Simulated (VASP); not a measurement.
# Sc2GaS (Amm2) in VASP: a series of runs

The runs below take Sc2GaS through single point, relaxation of cell and atoms, with PBE.

Program: VASP 6.6.1. These are calculated values, not measurements. Logs are shortened: lines on timing, memory, paths and dates and some standing lists are left out, and cuts for length are marked.

## (1) The cell of the first run

It takes space group Amm2 (No. 38, orthorhombic). Conventional cell: a = 3.560 Å, b = 6.165 Å, c = 7.334 Å, α = 90.00°, β = 90.00°, γ = 90.00°. Sc (site symmetry m) has 1 S at 1.81 Å and 1 Ga at 2.19 Å within 2.4 Å. Ga (site symmetry mm2) has 1 S at 1.82 Å and 2 Sc at 2.19 Å within 2.4 Å. S (site symmetry mm2) has 2 Sc at 1.81 Å and 1 Ga at 1.82 Å within 2.4 Å.

The cell was generated, and may not be a known phase.

## (2) Single point, PBE

The input, INCAR:

```
SYSTEM = Sc2GaS
ALGO     = Normal         ! electronic algorithm
EDIFF    = 1E-6           ! SCF threshold, eV
ENCUT    = 520            ! plane-wave cutoff, eV
GGA      = PE             ! functional
ISIF     = 2              ! what is computed and relaxed
ISMEAR   = 0              ! smearing method
LASPH    = .TRUE.         ! aspherical terms in the spheres
LCHARG   = .FALSE.        ! write CHGCAR
LREAL    = .FALSE.        ! projectors in reciprocal space
LWAVE    = .FALSE.        ! write WAVECAR
NBANDS   = 28             ! bands
NELM     = 80             ! most SCF steps
PREC     = Accurate       ! precision mode
SIGMA    = 0.1            ! smearing width, eV
```

The input, KPOINTS:

```
k-points
0
G
  6 4 4
  0 0 0
```

The input, POSCAR:

```
Sc2GaS
1.0
    3.5598554500      0.0000000000      0.0000000000
    0.0000000000      3.0826537400      3.6671381100
    0.0000000000     -3.0826537400      3.6671381100
Sc Ga S
2 1 1
Direct
    0.0000000000      0.7036196300      0.2698361400
    0.0000000000      0.2698361400      0.7036196300
    0.0000000000      0.8059176300      0.8059176300
    0.0000000000      0.0540965400      0.0540965400
```

Potentials or basis: VASP PAW PBE potentials, release 64 (Sc_sv, Ga_d, S).

Started as:

```sh
> cat potpaw_PBE.64/Sc_sv/POTCAR potpaw_PBE.64/Ga_d/POTCAR potpaw_PBE.64/S/POTCAR > POTCAR
> mpirun -np 1 vasp_std > vasp.out
```

OUTCAR:

```text
SYSTEM = Sc2GaS
   EDIFF = 1E-6
   ENCUT = 520
   GGA = PE
   ISIF = 2
   ISMEAR = 0
   LASPH = .TRUE.
   LREAL = .FALSE.
   NELM = 80
   PREC = Accurate

 ion  position               nearest neighbor table
   1  0.000  0.704  0.270-   4 1.81   3 2.19   2 2.67   3 2.70
   2  0.000  0.270  0.704-   4 1.81   3 2.19   1 2.67   3 2.70
   3  0.000  0.806  0.806-   4 1.82   2 2.19   1 2.19   1 2.70   2 2.70
   4  0.000  0.054  0.054-   1 1.81   2 1.81   3 1.82

  LATTYP: Found a base centered orthorhombic cell.
 ALAT       =     6.1653074800
 B/A-ratio  =     1.1896042888
 C/A-ratio  =     0.5774011210

  Lattice vectors:

 A1 = (   0.0000000000,   3.0826537400,  -3.6671381100)
 A2 = (   0.0000000000,   3.0826537400,   3.6671381100)
 A3 = (   3.5598554500,   0.0000000000,   0.0000000000)

Analysis of symmetry for initial positions (statically):
=====================================================================
 Subroutine PRICEL returns:
 Original cell was already a primitive cell.

 Routine SETGRP: Setting up the symmetry group for a
 base centered orthorhombic supercell.

 Subroutine GETGRP returns: Found  4 space group operations
 (whereof  4 operations were pure point group operations)
 out of a pool of  8 trial point group operations.

The static configuration has the point symmetry C_2v.

Analysis of symmetry for dynamics (positions and initial velocities):
=====================================================================
 Subroutine PRICEL returns:
 Original cell was already a primitive cell.

 Routine SETGRP: Setting up the symmetry group for a
 base centered orthorhombic supercell.

 Subroutine GETGRP returns: Found  4 space group operations
 (whereof  4 operations were pure point group operations)
 out of a pool of  8 trial point group operations.

The dynamic configuration has the point symmetry C_2v.

 Subroutine INISYM returns: Found  4 space group operations
 (whereof  4 operations are pure point group operations),
 and found     1 'primitive' translations

[... 91 lines left out ...]
   ICHARG =      2    charge: 1-file 2-atom 10-const
   ISPIN  =      1    spin polarized calculation?
   LNONCOLLINEAR =      F non collinear calculations
   LSORBIT =      F    spin-orbit coupling
   LASPH  =      T    aspherical Exc in radial PAW
   ENCUT  =  520.0 eV  38.22 Ry    6.18 a.u.   6.62  8.91  8.91*2*pi/ulx,y,z
   NELM   =     80;   NELMIN=  2; NELMDL= -5     # of ELM steps
   EDIFF  = 0.1E-05   stopping-criterion for ELM
   LREAL  =      F    real-space projection
   EDIFFG = 0.1E-04   stopping-criterion for IOM
   NSW    =      0    number of steps for IOM
   IBRION =     -1    ionic relax: 0-MD 1-quasi-New 2-CG
   NFREE  =      0    steps in history (QN), initial steepest desc. (CG)
   ISIF   =      2    stress and relaxation
   ISYM   =      2    0-nonsym 1-usesym 2-fastsym
   POTIM  = 0.5000    time-step for ionic-motion
   TEBEG  =    0.0;   TEEND  =   0.0 temperature during run
   PSTRESS=    0.0 pullay stress
   NELECT =      41.0000    total number of electrons
   NUPDOWN=      -1.0000    fix difference up-down
   EMIN   =  10.00;   EMAX   =-10.00  energy-range for DOS
   EFERMI =   0.00;   METHOD = LEGACY
   ISMEAR =     0;   SIGMA  =   0.10  broadening in eV -4-tet -1-fermi 0-gaus
   EFERMI_NEDOS =   21; number of points for ismear=-14 and -15
   IALGO  =     38    algorithm
   IMIX   =      4    mixing-type and parameters
     AMIX     =   0.40;   BMIX     =  1.00
     AMIX_MAG =   1.60;   BMIX_MAG =  1.00
  volume/ion in A,a.u.               =      20.12       135.78
  Fermi-wavevector in a.u.,A,eV,Ry     =   1.307469  2.470758 23.258814  1.709475
  Thomas-Fermi vector in A             =   2.438201
   LORBIT       =      0    0 simple, 1 ext, 2 COOP (PROOUT), +10 PAW based schemes
   GGA     = PE    functional components
   LHFCALC =     F    Hartree Fock is set to
   AEXX    =    0.0000 exact exchange contribution
   IVDW    =     0    specifies the selected vdW correction
   LEPSILON=     F    determine dielectric tensor
   LRPA    =     F    only Hartree local field effects (RPA)
 non-spin polarized calculation
 Gauss-broadening in eV      SIGMA  =   0.10
  energy-cutoff  :      520.00
  volume of cell :       80.48
 maximum number of plane-waves:      2184
 NGX is ok and might be reduce to    28
   NGX = 13   NGY = 17   NGZ = 17

 number of electron      41.0000000 magnetization

 Free energy of the ion-electron system (eV)
  ---------------------------------------------------
  ext. energy  EPLUGINS =         0.00000000
  ---------------------------------------------------
  free energy    TOTEN  =        -7.83206470 eV

  energy without entropy =       -7.82040454  energy(sigma->0) =       -7.82623462

 E-fermi :   5.1535     XC(G=0):  -9.9677

 val. band max:        5.1445397649   @ k =   0.5000   0.0000   0.0000
 cond. band min:       5.1919227134   @ k =   0.0000  -0.2500   0.2500
 fundamental gap:      0.0473829485
 Fermi energy:         5.1534579028

 k-point     1 :       0.0000    0.0000    0.0000
  band No.  band energies     occupation
      1     -43.8412      2.00000
      2     -43.7286      2.00000
      3     -24.0565      2.00000
      4     -23.1500      2.00000
      5     -22.4542      2.00000
      6     -22.4163      2.00000
[... 733 lines left out ...]
     27       9.0433      0.00000
     28       9.0953      0.00000

 [... further k-points ...]

------------------------ aborting loop because EDIFF is reached ----------------------------------------

  FORCE on cell =-STRESS in cart. coord.  units (eV):
  Direction    XX          YY          ZZ          XY          YZ          ZX
  --------------------------------------------------------------------------------------
  -------------------------------------------------------------------------------------
  Total       -2.1073522     77.1846128     32.9928646      0.0000000      0.0000000      0.0000000
  in kB      -41.9501319   1536.4801060    656.7744295      0.0000000      0.0000000      0.0000000
  external PRESSURE =     717.1014679 kB  Pullay stress =       0.0000000 kB

 VOLUME and BASIS-vectors are now :
 -----------------------------------------------------------------------------
  energy-cutoff  :      520.00
  volume of cell :       80.48
      direct lattice vectors                 reciprocal lattice vectors
     3.559855450  0.000000000  0.000000000     0.280910282  0.000000000  0.000000000
     0.000000000  3.082653740  3.667138110     0.000000000  0.162197912  0.136346106
     0.000000000 -3.082653740  3.667138110     0.000000000 -0.162197912  0.136346106

 POSITION                                       TOTAL-FORCE (eV/Angst)
 -----------------------------------------------------------------------------------
      0.00000      1.33720      3.56980         0.000000    -20.665285     -1.507946
      0.00000     -1.33720      3.56980         0.000000     20.665285     -1.507946
      0.00000      0.00000      5.91082         0.000000     -0.000000    -17.540537
      0.00000      0.00000      0.39676         0.000000     -0.000000     20.556428
 -----------------------------------------------------------------------------------
    total drift:                               -0.000000     -0.000000      0.000297

  FREE ENERGIE OF THE ION-ELECTRON SYSTEM (eV)
  ---------------------------------------------------
  free  energy   TOTEN  =        -7.8320647006 eV

  energy  without entropy=       -7.8204045395  energy(sigma->0) =       -7.82623462
```

stdout:

```text
POSCAR found type information on POSCAR ScGaS
 POSCAR found :  3 types and       4 ions
 scaLAPACK will be used
 LDA part: xc-table for (Slater+PW92), standard interpolation
 POSCAR, INCAR and KPOINTS ok, starting setup
 FFT: planning ... GRIDC
 FFT: planning ... GRID_SOFT
 FFT: planning ... GRID
 WAVECAR not read
 entering main loop
```

It took 27 s on 1 thread of Intel Xeon 6975P-C (Granite Rapids), shared host; peak memory 0.21 GiB.

Results:

| Property | Result |
| --- | --- |
| Free energy | -7.8321 eV |
| Pressure | 71.7 GPa |
| Largest force | 20.720 eV/Å |
| Band gap on the k mesh | zero (an odd number of electrons rules out a gap without spin polarisation) |

Forces in eV/Å, atoms in the order of the input:
```
Sc    0.000 -20.665  -1.508
Sc    0.000  20.665  -1.508
Ga    0.000   0.000 -17.541
S     0.000   0.000  20.556
```

Caveat: the stress differs along the axes, from -4 to 154 GPa; forces of over 1 eV/Å act on the atoms, so gaps and moduli don't describe the material at rest.

## (3) Relaxation of cell and atoms, PBE

The input, INCAR:

```
SYSTEM = Sc2GaS
ALGO     = Normal         ! electronic algorithm
EDIFF    = 1E-7           ! SCF threshold, eV
EDIFFG   = -0.04          ! ionic threshold
ENCUT    = 600            ! plane-wave cutoff, eV
GGA      = PE             ! functional
IBRION   = 2              ! ionic algorithm
ISIF     = 3              ! what is computed and relaxed
ISMEAR   = 0              ! smearing method
LASPH    = .True.         ! aspherical terms in the spheres
LCHARG   = .False.        ! write CHGCAR
LREAL    = .False.        ! projectors in reciprocal space
LWAVE    = .False.        ! write WAVECAR
NELM     = 60             ! most SCF steps
NSW      = 90             ! ionic steps
PREC     = Accurate       ! precision mode
SIGMA    = 0.1            ! smearing width, eV
```

The input, KPOINTS:

```
k-points
0
Gamma
  6 4 4
  0 0 0
```

POSCAR is that of step 2.

Potentials or basis: VASP PAW PBE potentials, release 64 (Sc_sv, Ga_d, S).

Started as:

```sh
> cat potpaw_PBE.64/Sc_sv/POTCAR potpaw_PBE.64/Ga_d/POTCAR potpaw_PBE.64/S/POTCAR > POTCAR
> mpirun -np 1 vasp_std > vasp.out
```

OUTCAR:

```text
SYSTEM = Sc2GaS
   EDIFF = 1E-7
   EDIFFG = -0.04
   ENCUT = 600
   GGA = PE
   IBRION = 2
   ISIF = 3
   ISMEAR = 0
   LASPH = .True.
   LREAL = .False.
   NELM = 60
   NSW = 90
   PREC = Accurate

 ion  position               nearest neighbor table
   1  0.000  0.704  0.270-   4 1.81   3 2.19   2 2.67   3 2.70
   2  0.000  0.270  0.704-   4 1.81   3 2.19   1 2.67   3 2.70
   3  0.000  0.806  0.806-   4 1.82   2 2.19   1 2.19   1 2.70   2 2.70
   4  0.000  0.054  0.054-   1 1.81   2 1.81   3 1.82

  LATTYP: Found a base centered orthorhombic cell.
 ALAT       =     6.1653074800
 B/A-ratio  =     1.1896042888
 C/A-ratio  =     0.5774011210

  Lattice vectors:

 A1 = (   0.0000000000,   3.0826537400,  -3.6671381100)
 A2 = (   0.0000000000,   3.0826537400,   3.6671381100)
 A3 = (   3.5598554500,   0.0000000000,   0.0000000000)

Analysis of symmetry for initial positions (statically):
=====================================================================
 Subroutine PRICEL returns:
 Original cell was already a primitive cell.

 Routine SETGRP: Setting up the symmetry group for a
 base centered orthorhombic supercell.

 Subroutine GETGRP returns: Found  4 space group operations
[... 163 lines left out ...]

 Free energy of the ion-electron system (eV)
  ---------------------------------------------------
  ext. energy  EPLUGINS =         0.00000000
  ---------------------------------------------------
  free energy    TOTEN  =        -7.83328310 eV

  energy without entropy =       -7.82162437  energy(sigma->0) =       -7.82745373

------------------------ aborting loop because EDIFF is reached ----------------------------------------

  FORCE on cell =-STRESS in cart. coord.  units (eV):
  Direction    XX          YY          ZZ          XY          YZ          ZX
  --------------------------------------------------------------------------------------
  -------------------------------------------------------------------------------------
  Total       -2.1116447     77.1856619     32.9928941      0.0000000      0.0000000      0.0000000
  in kB      -42.0355811   1536.5009903    656.7750176      0.0000000      0.0000000      0.0000000
  external PRESSURE =     717.0801423 kB  Pullay stress =       0.0000000 kB
[... 1410 lines left out ...]
     23       4.8102      0.00000
     24       5.3956      0.00000

 [... further k-points ...]

[... ionic steps 4 to 19 ...]

--------------------------------------- Ionic step       20  -------------------------------------------

 number of electron      40.9999999 magnetization

------------------------ aborting loop because EDIFF is reached ----------------------------------------
[... 71 lines left out ...]
--------------------------------------- Ionic step       22  -------------------------------------------

 number of electron      41.0000003 magnetization

 Free energy of the ion-electron system (eV)
  ---------------------------------------------------
  ext. energy  EPLUGINS =         0.00000000
  ---------------------------------------------------
  free energy    TOTEN  =       -21.21632327 eV

  energy without entropy =      -21.18692101  energy(sigma->0) =      -21.20162214

 E-fermi :   4.1098     XC(G=0):  -9.7063

 val. band max:        4.0651009441   @ k =   0.1667   0.2500   0.2500
 cond. band min:       4.1151418883   @ k =   0.1667   0.5000   0.2500
 fundamental gap:      0.0500409442
 Fermi energy:         4.1098349868
[... 679 lines left out ...]
  FREE ENERGIE OF THE ION-ELECTRON SYSTEM (eV)
  ---------------------------------------------------
  free  energy   TOTEN  =       -21.2163232654 eV

  energy  without entropy=      -21.1869210082  energy(sigma->0) =      -21.20162214

 reached required accuracy - stopping structural energy minimisation
```

OSZICAR:

```text
N       E                     dE             d eps       ncg     rms          rms(c)
DAV:   1     0.689751882319E+03    0.68975E+03   -0.21075E+04  1344   0.247E+03
[... 278 lines left out ...]
DAV:   3    -0.212166039698E+02    0.13201E-02   -0.39933E-03  2216   0.649E-01    0.109E-01
DAV:   4    -0.212163348042E+02    0.26917E-03   -0.49234E-04  2016   0.258E-01    0.342E-02
DAV:   5    -0.212163226446E+02    0.12160E-04   -0.10210E-04  1952   0.916E-02    0.130E-02
DAV:   6    -0.212163230783E+02   -0.43369E-06   -0.87941E-06  2072   0.256E-02    0.493E-03
DAV:   7    -0.212163231034E+02   -0.25147E-07   -0.11129E-06  1608   0.101E-02    0.199E-03
DAV:   8    -0.212163232830E+02   -0.17958E-06   -0.15106E-07  1320   0.447E-03    0.383E-04
DAV:   9    -0.212163232654E+02    0.17661E-07   -0.28803E-08  1104   0.276E-03
  22 F= -.21216323E+02 E0= -.21201622E+02  d E =-.376635E-03
```

It took 8.6 min on 1 thread of Intel Xeon 6975P-C (Granite Rapids), shared host; peak memory 0.25 GiB.

Results:

```yaml
Free_energy: -21.2163 eV
Relaxed_volume: 23.19 Å³/atom
Relaxed_cell: a = 3.430 Å, b = 5.275 Å, c = 5.275 Å, α = 103.59°, β = 90.00°, γ = 90.00°
Space_group_after_relaxing_to_0.1_Å: Amm2 (No. 38)
Pressure_after_relaxing: 0.1 GPa
Largest_force_after_relaxing: 0.027 eV/Å
Band_gap_on_the_k_mesh: zero (an odd number of electrons rules out a gap without spin polarisation)
```

Forces in eV/Å, atoms in the order of the input:
```
Sc   0.000  0.006  0.008
Sc   0.000 -0.006  0.008
Ga   0.000  0.000  0.011
S    0.000  0.000 -0.027
```

Final structure:
```cif
data_structure
_symmetry_space_group_name_H-M 'P 1'
_symmetry_Int_Tables_number 1
_cell_length_a 3.4296
_cell_length_b 5.2748
_cell_length_c 5.2748
_cell_angle_alpha 103.593
_cell_angle_beta 90.000
_cell_angle_gamma 90.000
_cell_volume 92.75
loop_
_atom_site_label
_atom_site_type_symbol
_atom_site_fract_x
_atom_site_fract_y
_atom_site_fract_z
_atom_site_occupancy
Sc1 Sc 0.00000 0.66088 0.24355 1
Sc2 Sc 0.00000 0.24355 0.66088 1
Ga1 Ga 0.00000 0.76379 0.76379 1
S1 S 0.00000 0.16525 0.16525 1
```

Caveat: the volume moved by over 15 % at a fixed basis, so the end points are rough.

The gap in the log of VASP goes by the Fermi energy; the results here count the filled bands.